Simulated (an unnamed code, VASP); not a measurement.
One calculation of Si, two programs

INCAR

```
SYSTEM = Si
PREC = Accurate
ENCUT = 520
EDIFF = 1E-6
ISMEAR = 0
SIGMA = 0.1
LREAL = .False.
LASPH = .True.
NELM = 80
ALGO = Normal
ISIF = 2
LWAVE = .False.
LCHARG = .False.
LDIPOL = .True.
IDIPOL = 3
DIPOL = 0.5 0.5 0.500
GGA = CA
NBANDS = 11
```

The input KPOINTS:

```
Automatic mesh
0
Gamma
  15 15 1
  0 0 0
```

File POSCAR:

```
Si
1.0
    3.8920000000      0.0000000000      0.0000000000
   -1.9460000000      3.3705708715      0.0000000000
    0.0000000000      0.0000000000     28.0000000000
Si
2
Direct
    0.3333333333      0.6666666667      0.5178571429
    0.6666666667      0.3333333333      0.4821428571
```

Input for the unnamed code:

```yaml
crystal:
  lattice:
    - [3.892, 0.0, 0.0]
    - [-1.946, 3.3705708715, 0.0]
    - [0.0, 0.0, 28.0]
  atoms:
    - { symbol: Si, position: [0.3333333333, 0.6666666667, 0.5178571429] }
    - { symbol: Si, position: [0.6666666667, 0.3333333333, 0.4821428571] }
  periodic: [true, true, false]
basis:
  ecutwfc: 420
kpoints:
  mp_grid: { grid: [15, 15, 1] }
hamiltonian:
  xc: lda
  pseudopotentials: { kind: paw, paw: { folder: soft_1 } }
scf:
  occupations: { method: gaussian, width: 0.1 }
output:
  forces: true
  stress: true
  eigenvalues: true
```

Alike in both runs: task single point; functional LDA; k mesh 15 × 15 × 1; occupations gaussian, width 0.1 eV; no spin polarisation.

|  | VASP | unnamed code |
| --- | --- | --- |
| version | VASP 6.6.1 | unnamed code |
| potentials or method | VASP PAW LDA potentials, release 64 (Si) | scalar-relativistic, plane waves, PAW |
| plane-wave cutoff (eV) | 520 | 420 |
| valence electrons in the cell | 8 | 8 |

|  | VASP | unnamed code | unnamed code less VASP |
| --- | --- | --- | --- |
| gap on the k mesh at the Fermi level (eV) | none | none | - |
| rms of the force components (eV/Å) | 1.324 | 1.325 | +0.0011 |

The unnamed code warns that its potentials were made for another functional, while VASP's fit it. LDA's correlation is that of Perdew and Zunger in VASP and of Perdew and Wang (1992) in the unnamed code. Atom by atom the forces differ by 0.001 eV/Å (rms over components). A gap of «none» marks a metal or a gap that the smearing closes.

Cost of the runs:

- unnamed code: 6.1 s of wall time on 1 thread of an Arm Neoverse V1, started by `dft run input.yaml --threads 1 --pin off --max-ram 3072MiB --backend cpu --events-out ev --progress --plain --runs-dir out`.

Each run was timed once on a host shared with other jobs, which can slow it. A run may also have computed things that aren't shown. The unnamed code was a development build. These times show the scale of the cost.
